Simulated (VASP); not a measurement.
# AcTe (R-3m) in VASP: notebook

Runs on AcTe. Level: PBEsol. Tasks: single point, relaxation of shape and atoms at fixed volume.

All numbers are computed with VASP 6.6.1; they aren't measurements. Logs are shortened: lines on timing, memory, paths and dates and some standing lists are left out, and cuts for length are marked.

**1. The cell of the first run**

The typed cell holds 2 atoms: a = 4.603 Å, b = 4.603 Å, c = 4.603 Å, α = 60.06°, β = 60.06°, γ = 60.06°.

**2. Single point, PBEsol (34.52 Å³/atom)**

Contents of INCAR:

```
SYSTEM = AcTe
ALGO = Normal
EDIFF = 1E-6
ENCUT = 520
GGA = PS
ISIF = 2
ISMEAR = 0
LASPH = .True.
LCHARG = .False.
LREAL = .False.
LWAVE = .False.
NBANDS = 16
NELM = 100
PREC = Accurate
SIGMA = 0.05
```

Contents of KPOINTS:

```
k-points
0
Gamma
  8 8 8
  0 0 0
```

Contents of POSCAR:

```
AcTe
1.0
    2.3032226506      1.3297662174      3.7564516110
   -2.3032226506      1.3297662174      3.7564516110
    0.0000000000     -2.6595324347      3.7564516110
Ac Te
1 1
Direct
    0.5000000000      0.5000000000      0.5000000000
    0.0000000000      0.0000000000      0.0000000000
```

Potentials or basis: VASP PAW PBE potentials, release 64 (Ac, Te).

Run with:

```sh
cat potpaw_PBE.64/Ac/POTCAR potpaw_PBE.64/Te/POTCAR > POTCAR
mpirun -np 1 vasp_std > vasp.out
```

OUTCAR:

```text
SYSTEM = AcTe
   EDIFF = 1E-6
   ENCUT = 520
   GGA = PS
   ISIF = 2
   ISMEAR = 0
   LASPH = .True.
   LREAL = .False.
   NELM = 100
   PREC = Accurate

 ion  position               nearest neighbor table
   1  0.500  0.500  0.500-   2 3.26   2 3.26   2 3.26   2 3.26   2 3.26   2 3.26
   2  0.000  0.000  0.000-   1 3.26   1 3.26   1 3.26   1 3.26   1 3.26   1 3.26

  LATTYP: Found a trigonal (rhomboedric) cell.
 ALAT       =     4.6026124622
 COS(alpha) =     0.4991669003

  Lattice vectors:

 A1 = (   2.3032226506,   1.3297662174,   3.7564516110)
 A2 = (  -2.3032226506,   1.3297662174,   3.7564516110)
 A3 = (   0.0000000000,  -2.6595324347,   3.7564516110)

Analysis of symmetry for initial positions (statically):
=====================================================================
 Subroutine PRICEL returns:
 Original cell was already a primitive cell.

 Routine SETGRP: Setting up the symmetry group for a
 trigonal (rhombohedral) supercell.

 Subroutine GETGRP returns: Found 12 space group operations
 (whereof 12 operations were pure point group operations)
 out of a pool of 12 trial point group operations.

The static configuration has the point symmetry D_3d.

Analysis of symmetry for dynamics (positions and initial velocities):
=====================================================================
 Subroutine PRICEL returns:
 Original cell was already a primitive cell.

 Routine SETGRP: Setting up the symmetry group for a
 trigonal (rhombohedral) supercell.

 Subroutine GETGRP returns: Found 12 space group operations
 (whereof 12 operations were pure point group operations)
 out of a pool of 12 trial point group operations.

The dynamic configuration has the point symmetry D_3d.

 Subroutine INISYM returns: Found 12 space group operations
 (whereof 12 operations are pure point group operations),
 and found     1 'primitive' translations

----------------------------------------------------------------------------------------

                                     Primitive cell

  volume of cell :      69.0304

  direct lattice vectors                    reciprocal lattice vectors
     2.303222651  1.329766217  3.756451611     0.217087132  0.125335314  0.088736224
    -2.303222651  1.329766217  3.756451611    -0.217087132  0.125335314  0.088736224
     0.000000000 -2.659532435  3.756451611     0.000000000 -0.250670628  0.088736224

  length of vectors
     4.602612462  4.602612462  4.602612462     0.265913297  0.265913297  0.265913297

  position of ions in fractional coordinates (direct lattice)
     0.500000000  0.500000000  0.500000000
     0.000000000  0.000000000  0.000000000

  ion indices of the primitive-cell ions
   primitive index   ion index
                 1           1
                 2           2

----------------------------------------------------------------------------------------

 KPOINTS: k-points

Automatic generation of k-mesh.
 Grid dimensions read from file:
 generate k-points for:    8    8    8

 Generating k-lattice:

  Cartesian coordinates                     Fractional coordinates (reciprocal lattice)
     0.027135892  0.015666914  0.011092028     0.125000000 -0.000000000 -0.000000000
    -0.027135892  0.015666914  0.011092028    -0.000000000  0.125000000 -0.000000000
     0.000000000 -0.031333829  0.011092028     0.000000000  0.000000000  0.125000000

  Length of vectors
     0.033239162  0.033239162  0.033239162

  Shift w.r.t. Gamma in fractional coordinates (k-lattice)
     0.000000000  0.000000000  0.000000000

 Subroutine IBZKPT returns following result:
 ===========================================

 Found     65 irreducible k-points:

 Following reciprocal coordinates:
            Coordinates               Weight
  0.000000  0.000000  0.000000      1.000000
  0.125000  0.000000 -0.000000      6.000000
  0.250000  0.000000 -0.000000      6.000000
  0.375000  0.000000  0.000000      6.000000
  0.500000  0.000000 -0.000000      3.000000
  0.125000  0.125000  0.000000      6.000000
[... 16 lines left out ...]
  0.250000  0.125000  0.125000      6.000000
  0.375000  0.125000  0.125000      6.000000
 [... further k-points ...]
   k-points           NKPTS =     65   k-points in BZ     NKDIM =     65   number of bands    NBANDS=     16
   number of dos      NEDOS =    301   number of ions     NIONS =      2
   total plane-waves  NPLWV =  46656
   dimension x,y,z NGX =    36 NGY =   36 NGZ =   36
   dimension x,y,z NGXF=    72 NGYF=   72 NGZF=   72
   ions per type =               1   1
   NGX,Y,Z   is equivalent  to a cutoff of  13.00, 13.00, 13.00 a.u.
   NGXF,Y,Z  is equivalent  to a cutoff of  26.01, 26.01, 26.01 a.u.
 SYSTEM =  AcTe
   PREC   = accura    normal or accurate (medium, high low for compatibility)
   ISTART =      0    job   : 0-new  1-cont  2-samecut
   ICHARG =      2    charge: 1-file 2-atom 10-const
   ISPIN  =      1    spin polarized calculation?
   LNONCOLLINEAR =      F non collinear calculations
   LSORBIT =      F    spin-orbit coupling
   LASPH  =      T    aspherical Exc in radial PAW
   ENCUT  =  520.0 eV  38.22 Ry    6.18 a.u.   8.56  8.56  8.56*2*pi/ulx,y,z
   NELM   =    100;   NELMIN=  2; NELMDL= -5     # of ELM steps
   EDIFF  = 0.1E-05   stopping-criterion for ELM
   LREAL  =      F    real-space projection
   EDIFFG = 0.1E-04   stopping-criterion for IOM
   NSW    =      0    number of steps for IOM
   IBRION =     -1    ionic relax: 0-MD 1-quasi-New 2-CG
   NFREE  =      0    steps in history (QN), initial steepest desc. (CG)
   ISIF   =      2    stress and relaxation
   ISYM   =      2    0-nonsym 1-usesym 2-fastsym
   POTIM  = 0.5000    time-step for ionic-motion
   TEBEG  =    0.0;   TEEND  =   0.0 temperature during run
   PSTRESS=    0.0 pullay stress
   NELECT =      17.0000    total number of electrons
   NUPDOWN=      -1.0000    fix difference up-down
   EMIN   =  10.00;   EMAX   =-10.00  energy-range for DOS
   EFERMI =   0.00;   METHOD = LEGACY
   ISMEAR =     0;   SIGMA  =   0.05  broadening in eV -4-tet -1-fermi 0-gaus
   EFERMI_NEDOS =   21; number of points for ismear=-14 and -15
   IALGO  =     38    algorithm
   IMIX   =      4    mixing-type and parameters
     AMIX     =   0.40;   BMIX     =  1.00
     AMIX_MAG =   1.60;   BMIX_MAG =  1.00
  volume/ion in A,a.u.               =      34.52       232.92
  Fermi-wavevector in a.u.,A,eV,Ry     =   1.026150  1.939143 14.326728  1.052985
  Thomas-Fermi vector in A             =   2.160028
   LORBIT       =      0    0 simple, 1 ext, 2 COOP (PROOUT), +10 PAW based schemes
   GGA     = PS    functional components
   LHFCALC =     F    Hartree Fock is set to
   AEXX    =    0.0000 exact exchange contribution
   IVDW    =     0    specifies the selected vdW correction
   LEPSILON=     F    determine dielectric tensor
   LRPA    =     F    only Hartree local field effects (RPA)
 non-spin polarized calculation
 Gauss-broadening in eV      SIGMA  =   0.05
  energy-cutoff  :      520.00
  volume of cell :       69.03
 maximum number of plane-waves:      1880
 NGX is ok and might be reduce to    36
   NGX = 17   NGY = 17   NGZ = 17

 number of electron      17.0000001 magnetization

 Free energy of the ion-electron system (eV)
  ---------------------------------------------------
  ext. energy  EPLUGINS =         0.00000000
  ---------------------------------------------------
  free energy    TOTEN  =       -11.01904903 eV

  energy without entropy =      -11.01752425  energy(sigma->0) =      -11.01828664

 E-fermi :   7.8448     XC(G=0):  -9.8852

 val. band max:        7.8267106913   @ k =  -0.2500   0.1250   0.1250
 cond. band min:       7.8749146571   @ k =   0.0000   0.0000   0.0000
 fundamental gap:      0.0482039659
 Fermi energy:         7.8447997936

 k-point     1 :       0.0000    0.0000    0.0000
  band No.  band energies     occupation
      1     -28.0271      2.00000
      2      -7.7403      2.00000
      3      -7.7403      2.00000
      4      -7.7387      2.00000
      5      -4.7104      2.00000
      6       5.3025      2.00000
[... 8 lines left out ...]
     15      10.3866      0.00000
     16      12.9912      0.00000

 k-point     2 :       0.1250    0.0000   -0.0000
  band No.  band energies     occupation
      1     -28.0246      2.00000
      2      -7.8973      2.00000
      3      -7.7433      2.00000
      4      -7.7420      2.00000
      5      -4.4664      2.00000
      6       4.5914      2.00000
[... 8 lines left out ...]
     15      10.8745      0.00000
     16      12.9189      0.00000

 k-point     3 :       0.2500    0.0000   -0.0000
  band No.  band energies     occupation
      1     -28.0184      2.00000
      2      -8.2120      2.00000
      3      -7.7503      2.00000
      4      -7.7493      2.00000
      5      -3.9226      2.00000
      6       3.4466      2.00000
[... 8 lines left out ...]
     15      11.8287      0.00000
     16      12.6054      0.00000

 k-point     4 :       0.3750    0.0000    0.0000
  band No.  band energies     occupation
      1     -28.0123      2.00000
      2      -8.4703      2.00000
      3      -7.7573      2.00000
      4      -7.7565      2.00000
      5      -3.3980      2.00000
      6       2.5653      2.00000
[... 8 lines left out ...]
     15      11.9698      0.00000
     16      11.9731      0.00000

 k-point     5 :       0.5000    0.0000   -0.0000
  band No.  band energies     occupation
      1     -28.0098      2.00000
      2      -8.5661      2.00000
      3      -7.7601      2.00000
      4      -7.7594      2.00000
      5      -3.1761      2.00000
      6       2.2291      2.00000
[... 8 lines left out ...]
     15      12.3346      0.00000
     16      12.3367      0.00000

 k-point     6 :       0.1250    0.1250    0.0000
  band No.  band energies     occupation
      1     -28.0237      2.00000
      2      -7.8921      2.00000
      3      -7.7673      2.00000
      4      -7.7662      2.00000
      5      -4.4177      2.00000
      6       4.1501      2.00000
[... 8 lines left out ...]
     15      10.9756      0.00000
     16      12.8787      0.00000

 k-point     7 :       0.2500    0.1250    0.0000
  band No.  band energies     occupation
      1     -28.0188      2.00000
      2      -8.1144      2.00000
      3      -7.7883      2.00000
      4      -7.7725      2.00000
      5      -4.0584      2.00000
      6       3.4548      2.00000
[... 8 lines left out ...]
     15      11.9407      0.00000
     16      12.5924      0.00000

 k-point     8 :       0.3750    0.1250    0.0000
  band No.  band energies     occupation
      1     -28.0126      2.00000
      2      -8.3628      2.00000
      3      -7.7958      2.00000
      4      -7.7866      2.00000
      5      -3.6257      2.00000
      6       2.8817      2.00000
[... 8 lines left out ...]
     15      11.9108      0.00000
     16      12.4101      0.00000

 k-point     9 :       0.5000    0.1250    0.0000
  band No.  band energies     occupation
      1     -28.0089      2.00000
      2      -8.4983      2.00000
      3      -7.8140      2.00000
      4      -7.7843      2.00000
      5      -3.3484      2.00000
      6       2.5176      2.00000
[... 8 lines left out ...]
     15      12.0848      0.00000
     16      12.2343      0.00000
[... 172 lines left out ...]
 k-point    19 :       0.5000    0.3750    0.0000
  band No.  band energies     occupation
      1     -28.0045      2.00000
      2      -8.1985      2.00000
      3      -7.9740      2.00000
      4      -7.9001      2.00000
      5      -4.1651      2.00000
      6       4.1673      2.00000
[... 8 lines left out ...]
     15      11.9117      0.00000
     16      12.4366      0.00000

 k-point    20 :      -0.3750    0.3750    0.0000
  band No.  band energies     occupation
      1     -28.0042      2.00000
      2      -8.1622      2.00000
      3      -8.1221      2.00000
      4      -7.8627      2.00000
      5      -3.9189      2.00000
      6       3.6955      2.00000
[... 8 lines left out ...]
     15      12.2648      0.00000
     16      12.5629      0.00000

 k-point    21 :       0.5000    0.5000    0.0000
  band No.  band energies     occupation
      1     -28.0036      2.00000
      2      -8.1991      2.00000
      3      -7.9249      2.00000
      4      -7.9234      2.00000
      5      -4.3392      2.00000
      6       4.4577      2.00000
[... 8 lines left out ...]
     15      11.8805      0.00000
     16      12.1153      0.00000

 k-point    22 :       0.1250    0.1250    0.1250
  band No.  band energies     occupation
      1     -28.0246      2.00000
      2      -7.8960      2.00000
      3      -7.7434      2.00000
      4      -7.7434      2.00000
      5      -4.4663      2.00000
      6       4.5947      2.00000
[... 8 lines left out ...]
     15      10.8788      0.00000
     16      12.9216      0.00000

 k-point    23 :       0.2500    0.1250    0.1250
  band No.  band energies     occupation
      1     -28.0208      2.00000
      2      -8.0596      2.00000
      3      -7.7959      2.00000
      4      -7.7316      2.00000
      5      -4.1580      2.00000
      6       3.7968      2.00000
[... 8 lines left out ...]
     15      11.4544      0.00000
     16      12.6316      0.00000

 k-point    24 :       0.3750    0.1250    0.1250
  band No.  band energies     occupation
      1     -28.0147      2.00000
      2      -8.2998      2.00000
      3      -7.8327      2.00000
      4      -7.7390      2.00000
      5      -3.7069      2.00000
      6       2.9982      2.00000
[... 8 lines left out ...]
     15      12.2006      0.00000
     16      12.6142      0.00000

 [... further k-points ...]

------------------------ aborting loop because EDIFF is reached ----------------------------------------

  FORCE on cell =-STRESS in cart. coord.  units (eV):
  Direction    XX          YY          ZZ          XY          YZ          ZX
  --------------------------------------------------------------------------------------
  -------------------------------------------------------------------------------------
  Total        1.1531007      1.1531007      1.1583713      0.0000000      0.0000000     -0.0000000
  in kB       26.7631694     26.7631694     26.8854997      0.0000000      0.0000000     -0.0000000
  external PRESSURE =      26.8039462 kB  Pullay stress =       0.0000000 kB

 VOLUME and BASIS-vectors are now :
 -----------------------------------------------------------------------------
  energy-cutoff  :      520.00
  volume of cell :       69.03
      direct lattice vectors                 reciprocal lattice vectors
     2.303222651  1.329766217  3.756451611     0.217087132  0.125335314  0.088736224
    -2.303222651  1.329766217  3.756451611    -0.217087132  0.125335314  0.088736224
     0.000000000 -2.659532435  3.756451611     0.000000000 -0.250670628  0.088736224

 POSITION                                       TOTAL-FORCE (eV/Angst)
 -----------------------------------------------------------------------------------
      0.00000      0.00000      5.63468         0.000000      0.000000      0.000000
      0.00000      0.00000      0.00000         0.000000     -0.000000     -0.000000
 -----------------------------------------------------------------------------------
    total drift:                                0.000000     -0.000000      0.000000

  FREE ENERGIE OF THE ION-ELECTRON SYSTEM (eV)
  ---------------------------------------------------
  free  energy   TOTEN  =       -11.0190490341 eV

  energy  without entropy=      -11.0175242542  energy(sigma->0) =      -11.01828664
```

Run time: 29 s. Hardware: 1 thread of Intel Xeon 6975P-C (Granite Rapids), shared host; peak memory 0.27 GiB.

What came out:

* Free energy: -11.0190 eV
* Pressure: 2.7 GPa
* Band gap on the k mesh: zero (an odd number of electrons rules out a gap without spin polarisation)

Caveat: the PAW data sets were made with another functional, which shifts forces and pressure a little; spin-orbit coupling is left out, which moves the levels of the heavy elements; an odd number of electrons without spin polarisation forces a metal; a magnetic or distorted state may lie lower.

**3. Relaxation of shape and atoms at fixed volume, PBEsol (34.52 Å³/atom)**

Contents of INCAR:

```
SYSTEM = AcTe
ALGO = Normal
EDIFF = 1E-6
EDIFFG = -0.01
ENCUT = 600
GGA = PS
IBRION = 2
ISIF = 4
ISMEAR = 0
LASPH = .TRUE.
LCHARG = .FALSE.
LREAL = .FALSE.
LWAVE = .FALSE.
NELM = 100
NSW = 60
PREC = Accurate
SIGMA = 0.05
```

Contents of KPOINTS:

```
k-points
0
G
  8 8 8
  0 0 0
```

POSCAR is that of step 2.

Potentials or basis: VASP PAW PBE potentials, release 64 (Ac, Te).

Run with:

```sh
cat potpaw_PBE.64/Ac/POTCAR potpaw_PBE.64/Te/POTCAR > POTCAR
mpirun -np 1 vasp_std > vasp.out
```

Wall time 35 s (1 thread of Intel Xeon 6975P-C (Granite Rapids), shared host); peak memory 0.31 GiB.

It converged, with:

| Item | Value |
| --- | --- |
| Free energy | -11.0191 eV |
| Pressure after relaxing | 2.7 GPa |
| Band gap on the k mesh | zero (an odd number of electrons rules out a gap without spin polarisation) |

Final structure:
```yaml
crystal:
  lattice:
    - [2.30322, 1.32977, 3.75645]
    - [-2.30322, 1.32977, 3.75645]
    - [0.00000, -2.65953, 3.75645]
  atoms:
    - { symbol: Ac, position: [0.50000, 0.50000, 0.50000] }
    - { symbol: Te, position: [0.00000, 0.00000, 0.00000] }
```

Levels at points of the mesh, in eV from the Fermi level:
| k point | band 5 | band 6 | band 7 | band 8 | band 9 | band 10 | band 11 | band 12 |
| --- | --- | --- | --- | --- | --- | --- | --- | --- |
| (0.00, 0.00, 0.00) | -12.56 | -2.54 | -2.54 | -2.54 | 0.03 | 0.03 | 0.04 | 0.75 |
| (0.50, 0.00, 0.00) | -11.02 | -5.62 | -4.10 | -4.09 | 1.39 | 2.63 | 2.73 | 2.84 |
| (0.50, 0.50, 0.00) | -12.18 | -3.39 | -2.75 | -2.75 | -1.76 | 2.13 | 2.21 | 3.67 |
| (0.50, 0.50, 0.50) | -11.02 | -5.61 | -4.10 | -4.10 | 1.39 | 2.63 | 2.74 | 2.74 |

Caveat: the PAW data sets were made with another functional, which shifts forces and pressure a little; spin-orbit coupling is left out, which moves the levels of the heavy elements; an odd number of electrons without spin polarisation forces a metal; a magnetic or distorted state may lie lower.

The gap in the log of VASP goes by the Fermi energy; the results here count the filled bands.